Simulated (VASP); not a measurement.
# NaF (Fm-3m) in VASP: further runs

NaF is run at these levels: HSE06; tasks: single point.

Program: VASP 6.6.1. These are calculated values, not measurements. Logs are shortened: lines on timing, memory, paths and dates and some standing lists are left out, and cuts for length are marked.

## 1. The cell of the first run

Symmetry: Fm-3m, No. 225, cubic system. Conventional cell: a = 4.671 Å, b = 4.671 Å, c = 4.671 Å, α = 90.00°, β = 90.00°, γ = 90.00°. Na (site symmetry m-3m) has 6 F at 2.34 Å within 3.1 Å. F (site symmetry m-3m) has 6 Na at 2.34 Å within 3.1 Å.

## 2. Single point, HSE06

File POSCAR:

```
NaF
1.0
    0.0000000000      2.3353646862      2.3353646862
    2.3353646862      0.0000000000      2.3353646862
    2.3353646862      2.3353646862      0.0000000000
Na F
1 1
Direct
    0.0000000000      0.0000000000      0.0000000000
    0.5000000000      0.5000000000      0.5000000000
```

File INCAR.step1:

```
SYSTEM = NaF
  PREC = Accurate
  ENCUT = 520
  EDIFF = 1E-5
  ISMEAR = -1
  SIGMA = 0.05
  LREAL = .FALSE.
  LASPH = .TRUE.
  NELM = 80
  ALGO = Normal
  ISIF = 2
  LWAVE = .TRUE.
  GGA = PE
  NBANDS = 14
```

File INCAR.step2:

```
SYSTEM = NaF
  PREC = Accurate
  ENCUT = 520
  EDIFF = 1E-6
  ISMEAR = -1
  SIGMA = 0.05
  LREAL = .FALSE.
  LASPH = .TRUE.
  NELM = 80
  ALGO = Normal
  ISIF = 2
  LWAVE = .FALSE.
  LCHARG = .TRUE.
  GGA = PE
  LHFCALC = .TRUE.
  HFSCREEN = 0.2079
  PRECFOCK = Normal
  LELF = .TRUE.
  LVHAR = .TRUE.
  ISTART = 1
  NBANDS = 14
```

File KPOINTS:

```
Automatic mesh
0
G
  6 6 6
  0 0 0
```

Potentials or basis: VASP PAW PBE potentials, release 64 (Na_pv, F).

The run is started by

```sh
$ cat potpaw_PBE.64/Na_pv/POTCAR potpaw_PBE.64/F/POTCAR > POTCAR
$ cp INCAR.step1 INCAR
$ mpirun -np 1 vasp_std > vasp.out
$ cp INCAR.step2 INCAR
$ mpirun -np 1 vasp_std > vasp.out
```

OUTCAR:

```text
SYSTEM = NaF
   PREC = Accurate
   ENCUT = 520
   EDIFF = 1E-6
   ISMEAR = -1
   LREAL = .FALSE.
   LASPH = .TRUE.
   NELM = 80
   ISIF = 2
   GGA = PE
   LHFCALC = .TRUE.
   HFSCREEN = 0.2079
   PRECFOCK = Normal
   ISTART = 1

 ion  position               nearest neighbor table
   1  0.000  0.000  0.000-   2 2.34   2 2.34   2 2.34   2 2.34   2 2.34   2 2.34
   2  0.500  0.500  0.500-   1 2.34   1 2.34   1 2.34   1 2.34   1 2.34   1 2.34

  LATTYP: Found a face centered cubic cell.
 ALAT       =     4.6707293724

  Lattice vectors:

 A1 = (   0.0000000000,   2.3353646862,   2.3353646862)
 A2 = (   2.3353646862,   0.0000000000,   2.3353646862)
 A3 = (   2.3353646862,   2.3353646862,   0.0000000000)

Analysis of symmetry for initial positions (statically):
=====================================================================
 Subroutine PRICEL returns:
 Original cell was already a primitive cell.

 Routine SETGRP: Setting up the symmetry group for a
 face centered cubic supercell.

 Subroutine GETGRP returns: Found 48 space group operations
 (whereof 48 operations were pure point group operations)
 out of a pool of 48 trial point group operations.

The static configuration has the point symmetry O_h .

Analysis of symmetry for dynamics (positions and initial velocities):
=====================================================================
 Subroutine PRICEL returns:
 Original cell was already a primitive cell.

 Routine SETGRP: Setting up the symmetry group for a
 face centered cubic supercell.

 Subroutine GETGRP returns: Found 48 space group operations
 (whereof 48 operations were pure point group operations)
 out of a pool of 48 trial point group operations.

The dynamic configuration has the point symmetry O_h .

 Subroutine INISYM returns: Found 48 space group operations
 (whereof 48 operations are pure point group operations),
 and found     1 'primitive' translations

----------------------------------------------------------------------------------------

                                     Primitive cell

  volume of cell :      25.4738

  direct lattice vectors                    reciprocal lattice vectors
     0.000000000  2.335364686  2.335364686    -0.214099324  0.214099324  0.214099324
     2.335364686  0.000000000  2.335364686     0.214099324 -0.214099324  0.214099324
     2.335364686  2.335364686  0.000000000     0.214099324  0.214099324 -0.214099324

  length of vectors
     3.302704412  3.302704412  3.302704412     0.370830907  0.370830907  0.370830907

  position of ions in fractional coordinates (direct lattice)
     0.000000000  0.000000000  0.000000000
     0.500000000  0.500000000  0.500000000

  ion indices of the primitive-cell ions
   primitive index   ion index
                 1           1
                 2           2

----------------------------------------------------------------------------------------

 KPOINTS: Automatic mesh

Automatic generation of k-mesh.
 Grid dimensions read from file:
 generate k-points for:    6    6    6

 Generating k-lattice:

  Cartesian coordinates                     Fractional coordinates (reciprocal lattice)
    -0.035683221  0.035683221  0.035683221     0.166666667  0.000000000  0.000000000
     0.035683221 -0.035683221  0.035683221     0.000000000  0.166666667  0.000000000
     0.035683221  0.035683221 -0.035683221     0.000000000  0.000000000  0.166666667

  Length of vectors
     0.061805151  0.061805151  0.061805151

  Shift w.r.t. Gamma in fractional coordinates (k-lattice)
     0.000000000  0.000000000  0.000000000

 Subroutine IBZKPT returns following result:
 ===========================================

 Found     16 irreducible k-points:

 Following reciprocal coordinates:
            Coordinates               Weight
  0.000000  0.000000  0.000000      1.000000
  0.166667  0.000000  0.000000      8.000000
  0.333333  0.000000  0.000000      8.000000
  0.500000  0.000000  0.000000      4.000000
  0.166667  0.166667  0.000000      6.000000
  0.333333  0.166667  0.000000     24.000000
[... 8 lines left out ...]
 -0.333333  0.333333  0.166667     24.000000
 -0.333333  0.500000  0.166667     12.000000
   k-points           NKPTS =     16   k-points in BZ     NKDIM =    216   number of bands    NBANDS=     14
   number of dos      NEDOS =    301   number of ions     NIONS =      2
   total plane-waves  NPLWV =  21952
   dimension x,y,z NGX =    28 NGY =   28 NGZ =   28
   dimension x,y,z NGXF=    56 NGYF=   56 NGZF=   56
   ions per type =               1   1
   NGX,Y,Z   is equivalent  to a cutoff of  14.09, 14.09, 14.09 a.u.
   NGXF,Y,Z  is equivalent  to a cutoff of  28.19, 28.19, 28.19 a.u.
 SYSTEM =  NaF
   PREC   = accura    normal or accurate (medium, high low for compatibility)
   ISTART =      1    job   : 0-new  1-cont  2-samecut
   ICHARG =      0    charge: 1-file 2-atom 10-const
   ISPIN  =      1    spin polarized calculation?
   LNONCOLLINEAR =      F non collinear calculations
   LSORBIT =      F    spin-orbit coupling
   LASPH  =      T    aspherical Exc in radial PAW
   ENCUT  =  520.0 eV  38.22 Ry    6.18 a.u.   6.14  6.14  6.14*2*pi/ulx,y,z
   NELM   =     80;   NELMIN=  2; NELMDL=  0     # of ELM steps
   EDIFF  = 0.1E-05   stopping-criterion for ELM
   LREAL  =      F    real-space projection
   EDIFFG = 0.1E-04   stopping-criterion for IOM
   NSW    =      0    number of steps for IOM
   IBRION =     -1    ionic relax: 0-MD 1-quasi-New 2-CG
   NFREE  =      0    steps in history (QN), initial steepest desc. (CG)
   ISIF   =      2    stress and relaxation
   ISYM   =      3    0-nonsym 1-usesym 2-fastsym
   POTIM  = 0.5000    time-step for ionic-motion
   TEBEG  =    0.0;   TEEND  =   0.0 temperature during run
   PSTRESS=    0.0 pullay stress
   NELECT =      14.0000    total number of electrons
   NUPDOWN=      -1.0000    fix difference up-down
   EMIN   =  10.00;   EMAX   =-10.00  energy-range for DOS
   EFERMI =   0.00;   METHOD = LEGACY
   ISMEAR =    -1;   SIGMA  =   0.05  broadening in eV -4-tet -1-fermi 0-gaus
   EFERMI_NEDOS =   21; number of points for ismear=-14 and -15
   IALGO  =     38    algorithm
   IMIX   =      1    mixing-type and parameters
     AMIX     =   0.40;   BMIX     =  1.00
     AMIX_MAG =   1.60;   BMIX_MAG =  1.00
  volume/ion in A,a.u.               =      12.74        85.95
  Fermi-wavevector in a.u.,A,eV,Ry     =   1.340971  2.534068 24.466050  1.798204
  Thomas-Fermi vector in A             =   2.469242
   LORBIT       =      0    0 simple, 1 ext, 2 COOP (PROOUT), +10 PAW based schemes
   GGA     = PE    functional components
   LHFCALC =     T    Hartree Fock is set to
   PRECFOCK=normal    Normal, Fast or Accurate (Low or Medium for compatibility)
   ENCUT4O =  -1.0   cutoff for four orbital integrals eV
   NKREDX  =     1    reduce k-point grid by
   NKREDY  =     1    reduce k-point grid by
   NKREDZ  =     1    reduce k-point grid by
   AEXX    =    0.2500 exact exchange contribution
   HFSCREEN=    0.2079 screening length (either q_TF or 0.3 A-1)
   HFSCREENC=   0.2079 screening length for correlation (either q_TF or 0.3 A-1)
   ENCUTFOCK=  -1.0 apply spherical cutoff to Coloumb kernel
   IVDW    =     0    specifies the selected vdW correction
   LEPSILON=     F    determine dielectric tensor
   LRPA    =     F    only Hartree local field effects (RPA)
 non-spin polarized calculation
  energy-cutoff  :      520.00
  volume of cell :       25.47
 maximum number of plane-waves:       701
 NGX is ok and might be reduce to    28

 number of electron      14.0000006 magnetization

 Free energy of the ion-electron system (eV)
  ---------------------------------------------------
  ext. energy  EPLUGINS =         0.00000000
  ---------------------------------------------------
  free energy    TOTEN  =       -10.31244686 eV

  energy without entropy =      -10.31244686  energy(sigma->0) =      -10.31244686

 E-fermi :  -2.7699     XC(G=0):  -7.4193

 val. band max:       -3.8582233407   @ k =   0.0000   0.0000   0.0000
 cond. band min:       4.4525227264   @ k =   0.0000   0.0000   0.0000
 fundamental gap:      8.3107460671
 Fermi energy:        -2.7699301341

 k-point     1 :       0.0000    0.0000    0.0000
  band No.  band energies     occupation
      1     -24.5498      2.00000
      2     -24.3081      2.00000
      3     -24.3081      2.00000
      4     -24.3081      2.00000
      5      -3.8582      2.00000
      6      -3.8582      2.00000
      7      -3.8582      2.00000
      8       4.4525      0.00000
      9      17.3073      0.00000
     10      17.3073      0.00000
     11      17.3073      0.00000
     12      19.8737      0.00000
     13      22.4830      0.00000
     14      22.4830      0.00000

 k-point     2 :       0.1667    0.0000    0.0000
  band No.  band energies     occupation
      1     -24.8186      2.00000
      2     -24.3106      2.00000
      3     -24.3106      2.00000
      4     -24.0035      2.00000
      5      -4.3197      2.00000
      6      -3.9233      2.00000
      7      -3.9233      2.00000
      8       5.3723      0.00000
      9      14.7642      0.00000
     10      17.7123      0.00000
     11      17.7123      0.00000
     12      21.5833      0.00000
     13      21.5833      0.00000
     14      22.4219      0.00000

 k-point     3 :       0.3333    0.0000    0.0000
  band No.  band energies     occupation
      1     -25.0627      2.00000
      2     -24.3155      2.00000
      3     -24.3155      2.00000
      4     -23.6872      2.00000
      5      -5.0910      2.00000
      6      -4.0510      2.00000
      7      -4.0510      2.00000
      8       7.3930      0.00000
      9      12.2543      0.00000
     10      18.3216      0.00000
     11      18.3216      0.00000
     12      21.1161      0.00000
     13      21.1161      0.00000
     14      22.2958      0.00000

 k-point     4 :       0.5000    0.0000    0.0000
  band No.  band energies     occupation
      1     -25.1495      2.00000
      2     -24.3179      2.00000
      3     -24.3179      2.00000
      4     -23.5640      2.00000
      5      -5.4267      2.00000
      6      -4.1137      2.00000
      7      -4.1137      2.00000
      8       8.9740      0.00000
      9      10.7530      0.00000
     10      18.4139      0.00000
     11      18.4139      0.00000
     12      21.3876      0.00000
     13      21.3876      0.00000
     14      21.9630      0.00000

 k-point     5 :       0.1667    0.1667    0.0000
  band No.  band energies     occupation
      1     -24.8108      2.00000
      2     -24.3195      2.00000
      3     -24.3195      2.00000
      4     -23.9914      2.00000
      5      -4.3707      2.00000
      6      -3.9704      2.00000
      7      -3.9704      2.00000
      8       5.6597      0.00000
      9      14.5411      0.00000
     10      17.5475      0.00000
     11      17.5475      0.00000
[... 140 lines left out ...]
 k-point    14 :       0.5000    0.3333    0.1667
  band No.  band energies     occupation
      1     -24.9143      2.00000
      2     -24.3593      2.00000
      3     -24.3363      2.00000
      4     -23.7893      2.00000
      5      -5.0157      2.00000
      6      -4.3880      2.00000
      7      -4.1970      2.00000
      8       9.0011      0.00000
      9      12.0026      0.00000
     10      15.2861      0.00000
     11      17.1562      0.00000
     12      19.7108      0.00000
     13      22.6739      0.00000
     14      25.6287      0.00000

 k-point    15 :      -0.3333    0.3333    0.1667
  band No.  band energies     occupation
      1     -24.8941      2.00000
      2     -24.3731      2.00000
      3     -24.3526      2.00000
      4     -23.7762      2.00000
      5      -4.9866      2.00000
      6      -4.5897      2.00000
      7      -4.2750      2.00000
      8      10.6376      0.00000
      9      11.1768      0.00000
     10      14.4449      0.00000
     11      16.3647      0.00000
     12      20.9932      0.00000
     13      21.7325      0.00000
     14      26.4706      0.00000

 k-point    16 :      -0.3333    0.5000    0.1667
  band No.  band energies     occupation
      1     -24.7099      2.00000
      2     -24.4102      2.00000
      3     -24.3728      2.00000
      4     -23.9268      2.00000
      5      -4.9447      2.00000
      6      -4.5143      2.00000
      7      -4.3926      2.00000
      8      11.4538      0.00000
      9      11.4998      0.00000
     10      12.8688      0.00000
     11      16.0764      0.00000
     12      19.8532      0.00000
     13      24.4528      0.00000
     14      24.5079      0.00000

------------------------ aborting loop because EDIFF is reached ----------------------------------------

  FORCE on cell =-STRESS in cart. coord.  units (eV):
  Direction    XX          YY          ZZ          XY          YZ          ZX
  --------------------------------------------------------------------------------------
  -------------------------------------------------------------------------------------
  Total       -0.1446536     -0.1446536     -0.1446536      0.0000000      0.0000000     -0.0000000
  in kB       -9.0979934     -9.0979934     -9.0979934      0.0000000      0.0000000     -0.0000000
  external PRESSURE =      -9.0979934 kB  Pullay stress =       0.0000000 kB

 VOLUME and BASIS-vectors are now :
 -----------------------------------------------------------------------------
  energy-cutoff  :      520.00
  volume of cell :       25.47
      direct lattice vectors                 reciprocal lattice vectors
     0.000000000  2.335364686  2.335364686    -0.214099324  0.214099324  0.214099324
     2.335364686  0.000000000  2.335364686     0.214099324 -0.214099324  0.214099324
     2.335364686  2.335364686  0.000000000     0.214099324  0.214099324 -0.214099324

 POSITION                                       TOTAL-FORCE (eV/Angst)
 -----------------------------------------------------------------------------------
      0.00000      0.00000      0.00000         0.000000      0.000000      0.000000
      2.33536      2.33536      2.33536        -0.000000     -0.000000     -0.000000
 -----------------------------------------------------------------------------------
    total drift:                                0.000000      0.000000      0.000000

  FREE ENERGIE OF THE ION-ELECTRON SYSTEM (eV)
  ---------------------------------------------------
  free  energy   TOTEN  =       -10.3124468617 eV

  energy  without entropy=      -10.3124468617  energy(sigma->0) =      -10.31244686
```

Wall time 12 min (1 thread of AMD EPYC 7R13 (Zen 3), shared host); peak memory 0.22 GiB.

What came out:

| Property | Result |
| --- | --- |
| Free energy | -10.3124 eV |
| Pressure | -0.9 GPa |
| Band gap on the k mesh | 8.31 eV |

Caveat: the PAW data sets were made with another functional, which shifts forces and pressure a little.

## 3. Single point, HSE06

This run uses another cell than the first one, of 12.99 Å³/atom.

File POSCAR:

```
NaF
1.0
    0.0000000000      2.3505298169      2.3505298169
    2.3505298169      0.0000000000      2.3505298169
    2.3505298169      2.3505298169      0.0000000000
Na F
1 1
Direct
    0.0000000000      0.0000000000      0.0000000000
    0.5000000000      0.5000000000      0.5000000000
```

File INCAR.step1:

```
SYSTEM = NaF
  ALGO = Normal
  EDIFF = 1E-5
  ENCUT = 520
  GGA = PE
  ISIF = 2
  ISMEAR = -1
  LASPH = .TRUE.
  LREAL = .FALSE.
  LWAVE = .TRUE.
  NBANDS = 14
  NELM = 80
  PREC = Accurate
  SIGMA = 0.05
```

File INCAR.step2:

```
SYSTEM = NaF
  ALGO = Normal
  EDIFF = 1E-6
  ENCUT = 520
  GGA = PE
  HFSCREEN = 0.2079
  ISIF = 2
  ISMEAR = -1
  ISTART = 1
  LASPH = .TRUE.
  LCHARG = .TRUE.
  LELF = .TRUE.
  LHFCALC = .TRUE.
  LREAL = .FALSE.
  LVHAR = .TRUE.
  LWAVE = .FALSE.
  NBANDS = 14
  NELM = 80
  PREC = Accurate
  PRECFOCK = Normal
  SIGMA = 0.05
```

File KPOINTS:

```
k-points
0
G
  6 6 6
  0 0 0
```

Potentials or basis: VASP PAW PBE potentials, release 64 (Na_pv, F).

The run is started by

```sh
$ cat potpaw_PBE.64/Na_pv/POTCAR potpaw_PBE.64/F/POTCAR > POTCAR
$ cp INCAR.step1 INCAR
$ mpirun -np 1 vasp_std > vasp.out
$ cp INCAR.step2 INCAR
$ mpirun -np 1 vasp_std > vasp.out
```

Wall time 13 min (1 thread of AMD EPYC 7R13 (Zen 3), shared host); peak memory 0.22 GiB.

Results (log left out):

```yaml
Free_energy: -10.3089 eV
Pressure: -1.8 GPa
Band_gap_on_the_k_mesh: 8.20 eV
```

Levels at points of the mesh, in eV from the valence-band top:
```
           k point  band 3  band 4  band 5  band 6  band 7  band 8  band 9  band 10  band 11  band 12
(0.00, 0.00, 0.00)  -20.52  -20.52    0.00    0.00    0.00    8.20   21.01    21.01    21.01    23.54
(0.50, 0.00, 0.00)  -20.53  -19.76   -1.53   -0.25   -0.25   12.70   14.43    22.05    22.05    25.00
(0.50, 0.50, 0.00)  -20.56  -20.43   -1.25   -0.41   -0.41   15.12   15.30    15.53    21.78    21.78
```

Caveat: the PAW data sets were made with another functional, which shifts forces and pressure a little.
